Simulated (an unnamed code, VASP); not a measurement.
**HfO2: VASP beside the unnamed code**

The input POSCAR:

```
HfO2
1.0
    3.4874037232      0.0000000000      0.0000000000
    0.0000000000      3.4874037232      0.0000000000
    0.0000000000      0.0000000000      5.4628076449
Hf O
2 4
Direct
    0.5000000000      0.5000000000      0.5000000000
    0.0000000000      0.0000000000      0.0000000000
    0.0000000000      0.5000000000      0.6961635355
    0.5000000000      0.0000000000      0.8038364645
    0.5000000000      0.0000000000      0.3038364645
    0.0000000000      0.5000000000      0.1961635355
```

Contents of INCAR.step1:

```
SYSTEM = HfO2
ALGO = Normal
EDIFF = 1E-4
ENCUT = 520
GGA = PE
ISMEAR = 0
LASPH = .TRUE.
LCHARG = .FALSE.
LREAL = .FALSE.
LWAVE = .TRUE.
NBANDS = 31
NELM = 80
PREC = Accurate
SIGMA = 0.05
```

File INCAR.step2:

```
SYSTEM = HfO2
ALGO = Normal
EDIFF = 1E-7
ENCUT = 520
ISIF = 2
ISMEAR = 0
ISTART = 1
LASPH = .TRUE.
LCHARG = .FALSE.
LMIXTAU = .TRUE.
LREAL = .FALSE.
LWAVE = .FALSE.
METAGGA = R2SCAN
NBANDS = 31
NELM = 80
PREC = Accurate
SIGMA = 0.05
```

Contents of KPOINTS:

```
k-points
0
G
  6 6 6
  0 0 0
```

Input for the unnamed code:

```yaml
crystal:
  lattice:
    - [3.4874037232, 0.0, 0.0]
    - [0.0, 3.4874037232, 0.0]
    - [0.0, 0.0, 5.4628076449]
  atoms:
    - { symbol: Hf, position: [0.5, 0.5, 0.5] }
    - { symbol: Hf, position: [0.0, 0.0, 0.0] }
    - { symbol: O, position: [0.0, 0.5, 0.6961635355] }
    - { symbol: O, position: [0.5, 0.0, 0.8038364645] }
    - { symbol: O, position: [0.5, 0.0, 0.3038364645] }
    - { symbol: O, position: [0.0, 0.5, 0.1961635355] }
basis:
  ecutwfc: 500
kpoints:
  mp_grid: { grid: [6, 6, 6] }
hamiltonian:
  xc: r2scan
scf:
  occupations: { method: gaussian, width: 0.05 }
output:
  forces: true
  stress: true
  eigenvalues: true
```

Change from the starting cell: strain -0.025 along x and y, +0.050 along z, atoms carried along.

Alike in both runs: task single point; functional r2SCAN; k mesh 6 × 6 × 6; occupations gaussian, width 0.05 eV; no spin polarisation.

```csv
,VASP,unnamed code
version,VASP 6.6.1,unnamed code
potentials or method,"VASP PAW PBE potentials, release 64 (Hf_pv, O)","scalar-relativistic, plane waves, PAW"
plane-wave cutoff (eV),520,500
valence electrons in the cell,44,76
```

VASP gave:

```
gap on the k mesh at the Fermi level (eV)                     : 5.06
least direct gap on the mesh (eV)                             : 5.10
pressure (GPa)                                                : -1.2
traceless stress, the component that is largest in VASP (GPa) : -17.49
rms of the force components (eV/Å)                            : 0.203
```

**Question.** What did the unnamed code give for the same quantities?

**Answer.** gap on the k mesh at the Fermi level (eV): 5.08; least direct gap on the mesh (eV): 5.12; pressure (GPa): 2.3; traceless stress, the component that is largest in VASP (GPa): -17.31; rms of the force components (eV/Å): 0.167.

VASP's potentials were made for PBE, not for r2SCAN. Atom by atom the forces differ by 0.035 eV/Å (rms over components). With one functional, cell and mesh, what is left measures potentials, basis and numerics. VASP's potentials hold 44 valence electrons a cell and the unnamed code's 76, so a difference there can come from the potentials and not from the codes.

Spin-orbit coupling is off throughout.

How long it took:

|  | VASP | unnamed code |
| --- | --- | --- |
| wall time | not given | 6.2 s |
| run on | 1 core | 2 threads |
| processor | AMD EPYC 9R45 (Zen 5) | Intel Xeon Platinum 8375C (Ice Lake) |
| launch command | `mpirun -np 1 vasp_std > vasp.out` | `dft run input.yaml --threads 2 --pin off --max-ram 5120MiB --backend cpu --events-out ev --progress --plain --runs-dir out` |

Each time is that of a single run on a shared host, so it is rough. A time includes anything else that the run computed. The unnamed code was a development build.
